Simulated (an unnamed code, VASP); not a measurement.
**One calculation of Ti3C2, two programs**

```xyz
10
Lattice="3.0666 0.0000 0.0000 -1.5333 2.6558 0.0000 0.0000 0.0000 15.1172" Properties=species:S:1:pos:R:3 pbc="T T T"
Ti   -0.0368   -0.0164    7.5984
Ti   -0.0008   -0.0057    0.0094
Ti    0.0174    1.8114    9.9316
Ti    1.4941    0.8396    2.3885
Ti    1.4742    0.9098    5.1846
Ti   -0.0051    1.7907   12.7652
C     0.0441    1.7863    1.3159
C     1.5575    0.8692    8.8926
C     0.0130    1.7632    6.2607
C     1.5655    0.8363   13.7940
```

Change from the starting cell: atoms moved at random, drawn with an rms of 0.05 Å.

Alike in both runs: task single point; functional PBEsol; k mesh 10 × 10 × 2; occupations fermi-dirac, width 0.05 eV; no spin polarisation.

|  | VASP | unnamed code |
| --- | --- | --- |
| version | VASP 6.6.1 | unnamed code |
| potentials or method | VASP PAW PBE potentials, release 64 (Ti_sv, C) | unnamed-code PAW |
| plane-wave cutoff (eV) | 520 | 420 |
| valence electrons in the cell | 88 | 88 |

|  | VASP | unnamed code | unnamed code less VASP |
| --- | --- | --- | --- |
| gap on the k mesh at the Fermi level (eV) | none | none | - |
| pressure (GPa) | -4.6 | -4.8 | -0.20 |
| traceless stress, the component that is largest in VASP (GPa) | 0.94 | 0.93 | -0.006 |
| rms of the force components (eV/Å) | 0.535 | 0.535 | +0.0003 |

VASP's potentials were made for PBE, not for PBEsol. Atom by atom the forces differ by 0.009 eV/Å (rms over components). A gap of «none» marks a metal or a gap that the smearing closes. With one functional, cell and mesh, what is left measures potentials, basis and numerics.

Run times:

|  | VASP | unnamed code |
| --- | --- | --- |
| wall time | not given | 26 s |
| run on | 1 MPI rank | 4 threads |
| processor | Intel Xeon Platinum 8481C (Sapphire Rapids) | Arm Neoverse V2 |
| GPUs | 1 NVIDIA H100 GPU | none |
| launch command | `mpirun -np 1 vasp_std > vasp.out` | `dft run input.yaml --threads 4 --pin off --max-ram 11264MiB --backend cpu --events-out ev --progress --plain --runs-dir out` |

Each run was timed once on a host shared with other jobs, which can slow it. A run may also have computed things that aren't shown. The unnamed code was a development build.
